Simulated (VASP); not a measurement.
Here is a VASP 6.6.1 calculation.

The input INCAR:

```
ALGO = Normal
DIPOL = 0.5 0.5 0.350
EDIFF = 1E-7
EDIFFG = -0.003
ENCUT = 450
GGA = PE
GGA_COMPAT = False
IBRION = 2
IDIPOL = 3
ISIF = 2
ISMEAR = 0
IVDW = 12
LASPH = True
LCHARG = False
LDIPOL = True
LREAL = False
LWAVE = False
NELM = 120
NELMDL = -8
NELMIN = 4
NSW = 40
PREC = Accurate
SIGMA = 0.05
```

File KPOINTS:

```
k-points
0
Gamma
  6 6 1
```

POSCAR

```
GaSb
1.0
    4.3491655765      0.0000000000      0.0000000000
   -2.1745827882      3.7664878745      0.0000000000
    0.0000000000      0.0000000000     18.9102903910
Ga Sb
2 2
Selective dynamics
Direct
    0.3333333333      0.6666666667      0.2849890802  F F T
    0.4444444444      1.2222222222      0.4611579137  F F T
    0.6666666667      0.3333333333      0.2379656741  F F F
    0.7777777778      0.8888888889      0.4140355668  F F T
```

Potentials or basis: VASP PAW PBE potentials, release 64 (Ga_d, Sb).

Command:

```bash
$ cat potpaw_PBE.64/Ga_d/POTCAR potpaw_PBE.64/Sb/POTCAR > POTCAR
$ mpirun -np 1 vasp_std > vasp.out
```

**Question.** What does it give for the energy gained by relaxing?

**Answer.** 6.1 meV/atom.

**Question.** Estimate the band gap on the k mesh.

**Answer.** 0.10 eV (least direct gap 0.36 eV).

**Question.** What does it give for the dispersion energy per atom?

**Answer.** -0.226 eV.

Step by step:
| step | energy change (eV) | largest force on free atoms (eV/Å) | pressure (GPa) |
| --- | --- | --- | --- |
| 1 | 0.0000 | 0.2792 | -0.15 |
| 2 | -0.0051 | 0.2336 | -0.13 |
| 3 | -0.0149 | 0.0978 | -0.04 |
| 4 | -0.0091 | 0.2591 | 0.12 |
| 5 | -0.0166 | 0.1200 | 0.01 |
| 6 | -0.0181 | 0.1018 | 0.00 |
| 7 | -0.0205 | 0.0473 | -0.01 |
| 8 | -0.0206 | 0.0656 | -0.02 |
| 9 | -0.0218 | 0.0525 | -0.04 |
| 10 | -0.0240 | 0.0257 | -0.10 |
| 11 | -0.0229 | 0.0704 | -0.22 |
| 12 | -0.0244 | 0.0243 | -0.15 |
| 13 | -0.0244 | 0.0206 | -0.14 |
| 14 | -0.0246 | 0.0097 | -0.13 |
| 15 | -0.0246 | 0.0089 | -0.13 |
| 16 | -0.0246 | 0.0034 | -0.13 |
| 17 | -0.0246 | 0.0013 | -0.13 |

Caveat: the cell differs from its parent crystal (layers slid over each other); spin-orbit coupling is left out, which moves the levels of the heavy elements.

Run time: the PBE+D3(BJ) relaxation behind this (4 atoms in its input) needed 41 min (wall time) on one MPI rank of Intel Xeon 8259CL. The host was shared with other jobs, which can slow a run.
